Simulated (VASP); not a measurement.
**SnTeS4: single point with PBE**

Crystal: SnTeS4.

```
CELL_PARAMETERS angstrom
5.95002 0.00000 0.02657
0.00000 3.80341 0.00000
0.02273 0.00000 6.46289
ATOMIC_POSITIONS crystal
Sn 0.50000 0.50000 0.50000
Te 0.00000 0.00000 0.00000
S 0.27265 0.50000 0.13784
S 0.72735 0.50000 0.86216
S 0.75310 0.00000 0.36507
S 0.24690 0.00000 0.63493
```

The cell was generated, and may not be a known phase.

```yaml
Program: VASP 6.6.1
Task: single point
Functional: PBE
Potentials_or_basis: VASP PAW PBE potentials, release 64 (Sn_d, Te, S)
Cutoff: 500 eV
k_mesh: 2 × 4 × 2
Occupations: gaussian, width 0.15 eV
Spin: no spin polarisation
```

```
Pressure               : -0.1 GPa
Largest force          : 0.015 eV/Å
Band gap on the k mesh : zero (bands 22 and 23 overlap by 0.21 eV)
```

Forces in eV/Å, atoms in the order of the input:
```
Sn   0.000  0.000  0.000
Te   0.000  0.000  0.000
S    0.007  0.000 -0.008
S   -0.007  0.000  0.008
S   -0.011  0.000  0.011
S    0.011  0.000 -0.011
```

Stress tensor (GPa, compression positive):
```
-0.15  0.00 -0.05
 0.00 -0.01  0.00
-0.05  0.00 -0.27
```

Levels at points of the mesh, in eV from the Fermi level:
```tsv
k point	band 19	band 20	band 21	band 22	band 23	band 24	band 25	band 26
(0.00, 0.00, 0.00)	-1.26	-0.95	-0.75	-0.37	0.76	0.92	1.61	1.79
(0.50, 0.00, 0.00)	-1.39	-1.31	-1.30	-0.36	-0.22	1.45	2.23	2.34
(0.00, 0.50, 0.00)	-1.95	-1.22	-1.17	-0.94	0.68	2.07	3.33	3.40
(0.50, 0.50, 0.00)	-1.64	-1.25	-1.06	-0.18	0.80	1.65	1.73	2.72
(0.00, 0.00, 0.50)	-1.66	-1.29	-1.19	-0.45	0.76	1.74	2.06	2.16
(0.50, 0.00, 0.50)	-1.45	-1.44	-0.98	-0.68	0.71	1.33	2.17	2.40
(0.00, 0.50, 0.50)	-1.82	-1.55	-0.98	-0.23	0.45	0.75	1.46	2.98
(0.50, 0.50, 0.50)	-1.74	-1.31	-0.81	-0.70	0.47	1.70	2.53	3.48
```

Run time: 29 s on 1 thread of Intel Xeon 8481C (shared host), peak memory 0.27 GiB.

Caveat: the k points lie up to 0.53 Å⁻¹ apart; semilocal functionals underestimate gaps, and a narrow one can read as zero; spin-orbit coupling is left out, which moves the levels of the heavy elements.
